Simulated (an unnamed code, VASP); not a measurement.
One calculation of GaP, two programs

Contents of INCAR:

```
SYSTEM = GaP
PREC = Accurate ; ENCUT = 500
EDIFF = 1E-6 ; ISMEAR = 0
SIGMA = 0.02 ; LREAL = .False.
LASPH = .True. ; NELM = 120
ALGO = Normal ; ISIF = 2
LWAVE = .False. ; LCHARG = .True.
GGA = PE ; LELF = .True.
LVHAR = .True. ; NBANDS = 16
GGA_COMPAT = .False.
```

The input KPOINTS:

```
Automatic mesh
0
Gamma
  8 8 8
  0 0 0
```

File POSCAR:

```
GaP
1.0
    0.0000000000      2.8069738999      2.8069738999
    2.8069738999      0.0000000000      2.8069738999
    2.8069738999      2.8069738999      0.0000000000
Ga P
1 1
Direct
    0.0000000000      0.0000000000      0.0000000000
    0.2500000000      0.2500000000      0.2500000000
```

Input for the unnamed code:

```yaml
crystal:
  lattice:
    - [0.0, 2.8069738999, 2.8069738999]
    - [2.8069738999, 0.0, 2.8069738999]
    - [2.8069738999, 2.8069738999, 0.0]
  atoms:
    - { symbol: Ga, position: [0.0, 0.0, 0.0] }
    - { symbol: P, position: [0.25, 0.25, 0.25] }
basis:
  ecutwfc: 420
kpoints:
  mp_grid: { grid: [8, 8, 8] }
hamiltonian:
  xc: pbe
scf:
  occupations: { method: gaussian, width: 0.02 }
output:
  forces: true
  stress: true
  eigenvalues: true
```

Alike in both runs: task single point; functional PBE; k mesh 8 × 8 × 8; occupations gaussian, width 0.02 eV; no spin polarisation.

|  | VASP | unnamed code |
| --- | --- | --- |
| version | VASP 6.6.1 | unnamed code |
| potentials or method | VASP PAW PBE potentials, release 64 (Ga_d, P) | scalar-relativistic, plane waves, PAW |
| plane-wave cutoff (eV) | 500 | 420 |
| valence electrons in the cell | 18 | 18 |

VASP gave:

| Quantity | Value |
| --- | --- |
| gap on the k mesh at the Fermi level (eV) | 1.11 |
| least direct gap on the mesh (eV) | 1.11 |
| pressure (GPa) | -4.0 |

Q: What did the unnamed code give for the same quantities?

A: gap on the k mesh at the Fermi level (eV): 1.11; least direct gap on the mesh (eV): 1.11; pressure (GPa): -3.9.

With one functional, cell and mesh, what is left measures potentials, basis and numerics.

Time and hardware:

- unnamed code: 1.5 s of wall time on 1 thread of an Intel Xeon at 2.7 GHz, started by `dft run input.yaml --threads 1 --pin off --max-ram 3072MiB --backend cpu --events-out ev --progress --plain --runs-dir out`.

Each run was timed once on a host shared with other jobs, which can slow it. A time includes anything else that the run computed. The unnamed code was a development build. These times show the scale of the cost.
